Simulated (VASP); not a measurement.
Wanted: the native input for a VASP 6.6.1 run.

```
Task                   : single point
Functional             : r2SCAN
Potentials or basis    : VASP PAW PBE potentials, release 64 (Mo_sv, Se)
Cutoff                 : 440 eV
k mesh                 : 12 × 12 × 1
Occupations            : fermi-dirac, width 0.02 eV
Spin                   : no spin polarisation
Dipole correction      : yes
Further INCAR settings : ALGO = Normal; EDIFF = 1e-06; NBANDS = 20
```

System: MoSe2, a slab with vacuum.

```
CELL_PARAMETERS angstrom
3.30719 0.00000 0.00000
-1.65360 2.86411 0.00000
0.00000 0.00000 30.47991
ATOMIC_POSITIONS crystal
Mo 0.00000 0.00000 0.29528
Se 0.33333 0.66667 0.35062
Se 0.66667 0.33333 0.23994
```

One way to write it, as run:

POSCAR

```
MoSe2
1.0
    3.3071906083      0.0000000000      0.0000000000
   -1.6535953042      2.8641110820      0.0000000000
    0.0000000000      0.0000000000     30.4799128456
Mo Se
1 2
Direct
    0.0000000000      0.0000000000      0.2952764349
    0.3333333333      0.6666666667      0.3506150409
    0.6666666667      0.3333333333      0.2399378288
```

INCAR.step1

```
ALGO = Normal
DIPOL = 0.5 0.5 0.295
EDIFF = 1E-5
ENCUT = 440
GGA = PE
GGA_COMPAT = False
IDIPOL = 3
ISMEAR = -1
LASPH = True
LCHARG = False
LDIPOL = True
LREAL = False
LWAVE = True
NBANDS = 20
NELM = 120
NELMDL = -8
PREC = Accurate
SIGMA = 0.02
```

INCAR.step2

```
ALGO = Normal
DIPOL = 0.5 0.5 0.295
EDIFF = 1E-6
ENCUT = 440
GGA_COMPAT = False
IDIPOL = 3
ISIF = 2
ISMEAR = -1
ISTART = 1
LASPH = True
LCHARG = False
LDIPOL = True
LMIXTAU = True
LREAL = False
LWAVE = False
METAGGA = R2SCAN
NBANDS = 20
NELM = 120
PREC = Accurate
SIGMA = 0.02
```

KPOINTS

```
k-points
0
Gamma
  12 12 1
```

Potentials or basis: VASP PAW PBE potentials, release 64 (Mo_sv, Se).

Run with:

```bash
$ cat potpaw_PBE.64/Mo_sv/POTCAR potpaw_PBE.64/Se/POTCAR > POTCAR
$ cp INCAR.step1 INCAR
$ mpirun -np 1 vasp_std > vasp.out
$ cp INCAR.step2 INCAR
$ mpirun -np 1 vasp_std > vasp.out
```

Results of the run:

| Quantity | Value |
| --- | --- |
| Largest force | 0.033 eV/Å |
| Band gap on the k mesh | zero (bands 13 and 14 overlap by 0.31 eV) |

Caveat: the PAW data sets were made with another functional, which shifts forces and pressure a little.

Wall time 19 min on 1 thread of Intel Xeon 8259CL (shared host), peak memory 0.43 GiB.
